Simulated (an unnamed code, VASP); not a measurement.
Y: VASP beside the unnamed code

```xyz
1
Lattice="0.0000 2.5500 2.5500 2.5500 0.0000 2.5500 2.5500 2.5500 0.0000" Properties=species:S:1:pos:R:3 pbc="T T T"
Y     0.0000    0.0000    0.0000
```

Alike in both runs: task relaxation of cell and atoms; functional r2SCAN; k mesh 18 × 18 × 18; occupations gaussian, width 0.1 eV; no spin polarisation.

```csv
,VASP,unnamed code
version,VASP 6.6.1,unnamed code
potentials or method,"VASP PAW PBE potentials, release 64 (Y_sv)","scalar-relativistic, plane waves, PAW"
plane-wave cutoff (eV),600,500
valence electrons in the cell,11,11
```

|  | VASP | unnamed code | unnamed code less VASP |
| --- | --- | --- | --- |
| gap on the k mesh at the Fermi level, each at its own relaxed structure (eV) | none | none | - |
| relaxed volume (Å³/atom) | 33.24 | 33.16 | -0.077 |
| relaxed length of the cell vector where the two differ most in proportion (Å) | 3.609 | 3.606 | -0.0028 |

VASP's potentials were made for PBE, not for r2SCAN. A gap of «none» marks a metal or a gap that the smearing closes.
